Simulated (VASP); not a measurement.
# Mo5S8 in VASP: notebook

The runs below take Mo5S8 through single point, with LDA.

Everything below comes from runs of VASP 6.6.1. Logs are shortened: lines on timing, memory, paths and dates and some standing lists are left out, and cuts for length are marked.

## 1. The cell of the first run

The cell holds a slab with vacuum, 13 atoms: a = 6.360 Å, b = 6.360 Å, c = 14.150 Å, α = 90.00°, β = 90.00°, γ = 120.00°.

## 2. Single point, LDA

File INCAR:

```
SYSTEM = Mo5S8
ALGO = Normal
EDIFF = 1E-6
ENCUT = 400
GGA = CA
GGA_COMPAT = .False.
ISIF = 2
ISMEAR = 0
LASPH = .True.
LCHARG = .False.
LREAL = .False.
LWAVE = .False.
NBANDS = 71
NELM = 120
NELMDL = -8
PREC = Accurate
SIGMA = 0.05
```

File KPOINTS:

```
k-points
0
Gamma
  2 2 1
  0 0 0
```

File POSCAR:

```
Mo5S8
1.0
    6.3600000000      0.0000000000      0.0000000000
   -3.1800000000      5.5079220000      0.0000000000
    0.0000000000      0.0000000000     14.1500000000
Mo S
5 8
Direct
   -0.0099366368     -0.0199160409      0.1829036749
    0.0012468356      0.4885031052      0.1926457951
    0.4855506679      0.0043393861      0.1767128622
    0.4973559565      0.5059663154      0.1866240989
    0.5689238524      0.0948216042      0.3656703180
    0.3158773331      0.1712081253      0.2871722968
    0.3199527656      0.1718706256      0.0727240989
    0.3577687327      0.7067783458      0.2976898233
    0.3207081645      0.6583468321      0.0782265018
    0.9186435575      0.1757996936      0.3152686219
    0.8272976408      0.1609594326      0.0807265018
    0.8251280060      0.6475736221      0.2988103180
    0.8280962993      0.6447941710      0.0789594346
```

Potentials or basis: VASP PAW LDA potentials, release 64 (Mo_sv, S).

Started as:

```bash
$ cat potpaw_LDA.64/Mo_sv/POTCAR potpaw_LDA.64/S/POTCAR > POTCAR
$ mpirun -np 1 vasp_std > vasp.out
```

OUTCAR:

```text
SYSTEM = Mo5S8
   EDIFF = 1E-6
   ENCUT = 400
   GGA = CA
   ISIF = 2
   ISMEAR = 0
   LASPH = .True.
   LREAL = .False.
   NELM = 120
   NELMDL = -8
   PREC = Accurate

 ion  position               nearest neighbor table
   1  0.990  0.980  0.183-   6 2.33  13 2.36  11 2.38   7 2.40  10 2.41  12 2.46   4 3.08   3 3.08
                             2 3.17   2 3.20   4 3.29   3 3.29
   2  0.001  0.489  0.193-  12 2.38   9 2.39  11 2.40  13 2.43   8 2.48  10 2.49   4 3.10   1 3.17
                             3 3.19   3 3.19   1 3.20   4 3.26
   3  0.486  0.004  0.177-  11 2.32   7 2.35   9 2.36   8 2.37   6 2.42   5 2.73   1 3.08  10 3.10
                             4 3.16   2 3.19   2 3.19   4 3.21   1 3.29
   4  0.497  0.506  0.187-   6 2.33   9 2.38  13 2.38  12 2.41   7 2.45   8 2.45   1 3.08   2 3.10
                             3 3.16   3 3.21   2 3.26   1 3.29
   5  0.569  0.095  0.366-  10 2.14   6 2.20   8 2.35   3 2.73
   6  0.316  0.171  0.287-   5 2.20   1 2.33   4 2.33   3 2.42  10 2.57
   7  0.320  0.172  0.073-   3 2.35   1 2.40   4 2.45
   8  0.358  0.707  0.298-   5 2.35   3 2.37   4 2.45   2 2.48
   9  0.321  0.658  0.078-   3 2.36   4 2.38   2 2.39
  10  0.919  0.176  0.315-   5 2.14   1 2.41   2 2.49   6 2.57   3 3.10
  11  0.827  0.161  0.081-   3 2.32   1 2.38   2 2.40
  12  0.825  0.648  0.299-   2 2.38   4 2.41   1 2.46
  13  0.828  0.645  0.079-   1 2.36   4 2.38   2 2.43

  LATTYP: Found a hexagonal cell.
 ALAT       =     6.3600000000
 C/A-ratio  =     2.2248427673

  Lattice vectors:

 A1 = (   6.3600000000,   0.0000000000,   0.0000000000)
 A2 = (  -3.1800000000,   5.5079220000,   0.0000000000)
 A3 = (   0.0000000000,   0.0000000000,  14.1500000000)

Analysis of symmetry for initial positions (statically):
=====================================================================
 Subroutine PRICEL returns:
 Original cell was already a primitive cell.

 Routine SETGRP: Setting up the symmetry group for a
 hexagonal supercell.

 Subroutine GETGRP returns: Found  1 space group operations
 (whereof  1 operations were pure point group operations)
 out of a pool of 24 trial point group operations.

The static configuration has the point symmetry C_1 .

Analysis of symmetry for dynamics (positions and initial velocities):
=====================================================================
 Subroutine PRICEL returns:
 Original cell was already a primitive cell.

 Routine SETGRP: Setting up the symmetry group for a
 hexagonal supercell.
[... 119 lines left out ...]
   EMIN   =  10.00;   EMAX   =-10.00  energy-range for DOS
   EFERMI =   0.00;   METHOD = LEGACY
   ISMEAR =     0;   SIGMA  =   0.05  broadening in eV -4-tet -1-fermi 0-gaus
   EFERMI_NEDOS =   21; number of points for ismear=-14 and -15
   IALGO  =     38    algorithm
   IMIX   =      4    mixing-type and parameters
     AMIX     =   0.40;   BMIX     =  1.00
     AMIX_MAG =   1.60;   BMIX_MAG =  1.00
  volume/ion in A,a.u.               =      38.13       257.31
  Fermi-wavevector in a.u.,A,eV,Ry     =   1.014616  1.917346 14.006459  1.029446
  Thomas-Fermi vector in A             =   2.147854
   LORBIT       =      0    0 simple, 1 ext, 2 COOP (PROOUT), +10 PAW based schemes
   GGA     = CA    functional components
   LHFCALC =     F    Hartree Fock is set to
   AEXX    =    0.0000 exact exchange contribution
   IVDW    =     0    specifies the selected vdW correction
   LEPSILON=     F    determine dielectric tensor
   LRPA    =     F    only Hartree local field effects (RPA)
 non-spin polarized calculation
 Gauss-broadening in eV      SIGMA  =   0.05
  energy-cutoff  :      400.00
  volume of cell :      495.68
 maximum number of plane-waves:      9029
 NGX is ok and might be reduce to    42
   NGX = 21   NGY = 21   NGZ = 47

 number of electron     117.9999983 magnetization

 Free energy of the ion-electron system (eV)
  ---------------------------------------------------
  ext. energy  EPLUGINS =         0.00000000
  ---------------------------------------------------
  free energy    TOTEN  =      -104.05134423 eV

  energy without entropy =     -104.03972393  energy(sigma->0) =     -104.04553408

 E-fermi :   1.3751     XC(G=0):  -5.9929

 val. band max:        1.3435457430   @ k =   0.5000  -0.0000   0.0000
 cond. band min:       1.4062241669   @ k =   0.0000   0.0000   0.0000
 fundamental gap:      0.0626784239
 Fermi energy:         1.3751330466

 k-point     1 :       0.0000    0.0000    0.0000
  band No.  band energies     occupation
      1     -59.9784      2.00000
      2     -59.9269      2.00000
      3     -59.8355      2.00000
      4     -59.7075      2.00000
      5     -59.2177      2.00000
      6     -34.5324      2.00000
[... 285 lines left out ...]
     70       3.4969      0.00000
     71       3.6025      0.00000

------------------------ aborting loop because EDIFF is reached ----------------------------------------

  FORCE on cell =-STRESS in cart. coord.  units (eV):
  Direction    XX          YY          ZZ          XY          YZ          ZX
  --------------------------------------------------------------------------------------
  -------------------------------------------------------------------------------------
  Total        3.3083062     -7.9354171      0.7664449     -0.4305741     -1.4822361     -0.0605731
  in kB       10.6933785    -25.6495060      2.4773660     -1.3917371     -4.7910050     -0.1957892
  external PRESSURE =      -4.1595872 kB  Pullay stress =       0.0000000 kB

 VOLUME and BASIS-vectors are now :
 -----------------------------------------------------------------------------
  energy-cutoff  :      400.00
  volume of cell :      495.68
      direct lattice vectors                 reciprocal lattice vectors
     6.360000000  0.000000000  0.000000000     0.157232704  0.090778337  0.000000000
    -3.180000000  5.507922000  0.000000000     0.000000000  0.181556674  0.000000000
     0.000000000  0.000000000 14.150000000     0.000000000  0.000000000  0.070671378

 POSITION                                       TOTAL-FORCE (eV/Angst)
 -----------------------------------------------------------------------------------
      3.18014      5.39823      2.58809         0.079753     -0.036908     -0.008527
     -1.54551      2.69064      2.72594         0.118774      0.026762      0.005351
      3.07430      0.02390      2.50049        -0.025640      0.041807     -0.053591
      1.55421      2.78682      2.64073        -0.075350      0.118704     -0.103468
      3.31682      0.52227      5.17423         0.025987     -1.024331      0.431042
      1.46454      0.94300      4.06349         0.064602      0.181361      0.023566
      1.48835      0.94665      1.02905         0.022793      0.071792     -0.069007
      0.02785      3.89288      4.21231         0.021315      0.139278      0.157094
     -0.05384      3.62612      1.10691        -0.034514      0.053188     -0.029635
      5.28353      0.96829      4.46105        -0.134481      0.341082     -0.185232
      4.74976      0.88655      1.14228        -0.009752      0.002669     -0.026265
      3.18853      3.56678      4.22817        -0.041276      0.111534     -0.053257
      3.21625      3.55148      1.11728        -0.012212     -0.026938     -0.088071
 -----------------------------------------------------------------------------------
    total drift:                                0.000148     -0.000746      0.001117

  FREE ENERGIE OF THE ION-ELECTRON SYSTEM (eV)
  ---------------------------------------------------
  free  energy   TOTEN  =      -104.0513442254 eV

  energy  without entropy=     -104.0397239305  energy(sigma->0) =     -104.04553408
```

OSZICAR:

```text
N       E                     dE             d eps       ncg     rms          rms(c)
DAV:   1     0.896360007420E+03    0.89636E+03   -0.57733E+04   744   0.117E+03
DAV:   2    -0.389876884131E+02   -0.93535E+03   -0.91311E+03   682   0.330E+02
DAV:   3    -0.107479554845E+03   -0.68492E+02   -0.67220E+02   688   0.778E+01
[... 21 lines left out ...]
DAV:  25    -0.104051278438E+03   -0.11793E-03   -0.71431E-06   449   0.440E-03    0.346E-03
DAV:  26    -0.104051336926E+03   -0.58488E-04   -0.75102E-06   449   0.357E-03    0.182E-03
DAV:  27    -0.104051342295E+03   -0.53690E-05   -0.92288E-07   456   0.149E-03    0.925E-04
DAV:  28    -0.104051343878E+03   -0.15827E-05   -0.30005E-07   393   0.888E-04    0.482E-04
DAV:  29    -0.104051344225E+03   -0.34747E-06   -0.11470E-07   392   0.632E-04
   1 F= -.10405134E+03 E0= -.10404553E+03  d E =-.116203E-01
```

stdout:

```text
POSCAR found type information on POSCAR MoS
 POSCAR found :  2 types and      13 ions
 scaLAPACK will be used
 LDA part: xc-table for (Slater(with rela. corr.)+CA(PZ))
 , standard interpolation
 POSCAR, INCAR and KPOINTS ok, starting setup
 FFT: planning ... GRIDC
 FFT: planning ... GRID_SOFT
 FFT: planning ... GRID
 WAVECAR not read
 entering main loop
```

Run time: 6.6 min. Hardware: 1 thread of Intel Xeon 8259CL, shared host; peak memory 0.35 GiB.

What came out:

* Free energy: -104.0513 eV
* Largest force: 1.112 eV/Å
* Band gap on the k mesh: zero (bands 59 and 60 overlap by 0.10 eV)

Forces on the atoms (eV/Å):
```
Mo   0.080 -0.037 -0.009
Mo   0.119  0.027  0.005
Mo  -0.026  0.042 -0.054
Mo  -0.075  0.119 -0.103
Mo   0.026 -1.024  0.431
S    0.065  0.181  0.024
S    0.023  0.072 -0.069
S    0.021  0.139  0.157
S   -0.035  0.053 -0.030
S   -0.134  0.341 -0.185
S   -0.010  0.003 -0.026
S   -0.041  0.112 -0.053
S   -0.012 -0.027 -0.088
```

Caveat: the k points lie up to 0.57 Å⁻¹ apart.

## 3. Single point, LDA

File INCAR:

```
PREC = Accurate
ENCUT = 400
EDIFF = 1E-6
ISMEAR = 0
SIGMA = 0.05
LREAL = F
LASPH = T
NELM = 120
ALGO = Normal
ISIF = 2
LWAVE = F
LCHARG = F
GGA = CA
NBANDS = 71
GGA_COMPAT = F
NELMDL = -8
```

File KPOINTS:

```
Automatic mesh
0
Gamma
  2 2 1
```

File POSCAR:

```
Mo5S8
1.0
    6.3600000000      0.0000000000      0.0000000000
   -3.1800000000      5.5079220000      0.0000000000
    0.0000000000      0.0000000000     14.1500000000
Mo S
5 8
Direct
   -0.0101276963     -0.0075994177      0.1819218375
   -0.0047532009      0.4921970573      0.1907233216
    0.4959334294      0.0079596262      0.1783662898
    0.5041784788      0.4945113602      0.1878542049
    0.6461656291      0.2410727676      0.3524125795
    0.3035079355      0.1499627264      0.2883192933
    0.3220372799      0.1704365094      0.0733901060
    0.3479666127      0.6849775650      0.2919148410
    0.3292878634      0.6563854753      0.0792983039
    0.9097687142      0.1404050384      0.3255886219
    0.8330472857      0.1689580935      0.0790870671
    0.8280245294      0.6400717004      0.3052313781
    0.8349091968      0.6550397773      0.0800264311
```

Potentials or basis: VASP PAW LDA potentials, release 64 (Mo_sv, S).

Started as:

```bash
$ cat potpaw_LDA.64/Mo_sv/POTCAR potpaw_LDA.64/S/POTCAR > POTCAR
$ mpirun -np 1 vasp_std > vasp.out
```

Wall time 6.2 min (1 thread of Intel Xeon 8259CL, shared host); peak memory 0.34 GiB.

The run converged. Its results:

```
Free energy            : -103.8853 eV
Largest force          : 1.754 eV/Å
Band gap on the k mesh : 0.02 eV (least direct gap 0.17 eV)
```

Forces on the atoms (eV/Å):
```
Mo  -0.309  0.052  0.014
Mo  -0.061  0.045  0.140
Mo  -0.097 -0.063  0.113
Mo   0.063 -0.021 -0.204
Mo  -0.078  1.751  0.062
S   -0.061 -0.531  0.138
S    0.179 -0.118 -0.031
S   -0.033 -0.308 -0.141
S    0.167 -0.117  0.089
S    0.249 -0.672  0.215
S   -0.194 -0.006 -0.179
S    0.202  0.067 -0.017
S   -0.027 -0.080 -0.201
```

Levels at points of the mesh, in eV from the valence-band top:
```
           k point  band 56  band 57  band 58  band 59  band 60  band 61  band 62  band 63
(0.00, 0.00, 0.00)    -0.96    -0.82    -0.24     0.00     0.31     0.62     1.30     1.41
(0.50, 0.00, 0.00)    -1.49    -0.79    -0.36    -0.01     0.19     0.57     1.02     1.07
(0.00, 0.50, 0.00)    -1.32    -0.81    -0.27    -0.04     0.13     0.35     1.02     1.29
(0.50, 0.50, 0.00)    -1.38    -0.66    -0.30    -0.15     0.02     0.44     0.88     1.04
```

Caveat: the k points lie up to 0.57 Å⁻¹ apart.
